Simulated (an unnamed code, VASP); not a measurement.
## Cr: VASP beside the unnamed code

INCAR

```
PREC = Accurate
ENCUT = 520
EDIFF = 1E-7
ISMEAR = 1
SIGMA = 1.0
LREAL = False
LASPH = True
NELM = 60
ALGO = Normal
ISIF = 2
LWAVE = False
LCHARG = True
LELF = True
LVHAR = True
NBANDS = 12
```

Contents of KPOINTS:

```
Automatic mesh
0
Gamma
  16 16 16
```

POSCAR

```
Cr
1.0
   -1.3942485114      1.3942485114      1.3942485114
    1.3942485114     -1.3942485114      1.3942485114
    1.3942485114      1.3942485114     -1.3942485114
Cr
1
Direct
    0.0000000000      0.0000000000      0.0000000000
```

Input for the unnamed code:

```yaml
crystal:
  lattice:
    - [-1.3942485114, 1.3942485114, 1.3942485114]
    - [1.3942485114, -1.3942485114, 1.3942485114]
    - [1.3942485114, 1.3942485114, -1.3942485114]
  atoms:
    - { symbol: Cr, position: [0.0, 0.0, 0.0] }
hamiltonian:
  xc: lda
  pseudopotentials:
    kind: paw
    paw:
      Cr: "pseudopotentials/Cr.paw"
basis:
  ecutwfc: 420
  fft_grid_basis: typed
kpoints:
  mp_grid: { grid: [16, 16, 16], shift: [0, 0, 0] }
magnetization:
  spin_polarized: false
scf:
  occupations: { method: methfessel_paxton, width: 1.0 }
  lower_state_search: "off"
output:
  stress: true
```

Alike in both runs: task single point; functional LDA; k mesh 16 × 16 × 16; occupations methfessel-paxton of order 1, width 1 eV; no spin polarisation.

|  | VASP | unnamed code |
| --- | --- | --- |
| version | VASP 6.6.1 | unnamed code |
| potentials or method | VASP PAW LDA potentials, release 64 (Cr_pv), cutoff 520 eV | plane waves (420 eV) with PAW, scalar-relativistic |
| valence electrons in the cell | 12 | 14 |

```csv
,VASP,unnamed code,unnamed code less VASP
pressure (GPa),-2.2,-2.2,-0.03
```

LDA's correlation is that of Perdew and Zunger in VASP and of Perdew and Wang (1992) in the unnamed code. VASP's potentials hold 12 valence electrons a cell and the unnamed code's 14, so a difference there can come from the potentials and not from the codes.

How long it took:

- unnamed code: 0.95 s of wall time on 2 threads of an Arm Neoverse V1, started by `dft run input.yaml --threads 2 --pin off --max-ram 5120MiB --backend cpu --events-out ev --progress --plain --runs-dir out`.

Each time is that of a single run on a shared host, so it is rough. A run may also have computed things that aren't shown. The unnamed code was a development build.
